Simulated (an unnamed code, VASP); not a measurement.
# ZnS: VASP beside the unnamed code

```
Zn S
1.0
     0.00000    2.45856    2.45856
     2.45856    0.00000    2.45856
     2.45856    2.45856    0.00000
Zn S
1 1
Direct
  0.00000 0.00000 0.00000
  0.25000 0.25000 0.25000
```

Change from the starting cell: volume scaled by 0.8, LAPW.

Alike in both runs: task single point; functional LDA; k mesh 12 × 12 × 12; occupations fermi-dirac, width 0.05 eV; no spin polarisation.

|  | VASP | unnamed code |
| --- | --- | --- |
| version | VASP 6.6.1 | unnamed code |
| potentials or method | VASP PAW LDA potentials, release 64 (Zn, S), cutoff 500 eV | all-electron LAPW, scalar-relativistic |

```tsv
	VASP	unnamed code	unnamed code less VASP
gap on the k mesh at the Fermi level (eV)	2.45	2.44	-0.008
pressure (GPa)	32.2	31.7	-0.49
```

LDA's correlation is that of Perdew and Zunger in VASP and of Perdew and Wang (1992) in the unnamed code. Both programs put the cell under a high pressure, so it lies far from rest at this level. The unnamed code ran all-electron here, and VASP with PAW potentials.

Run times:

- unnamed code: 29 s of wall time on 1 thread of an Arm Neoverse V1, started by `dft run input.yaml --threads 1 --pin off --max-ram 2048MiB --backend cpu --events-out ev --progress --plain --runs-dir out`.

Each run was timed once on a host shared with other jobs, which can slow it. A run may also have computed things that aren't shown. The unnamed code was a development build.
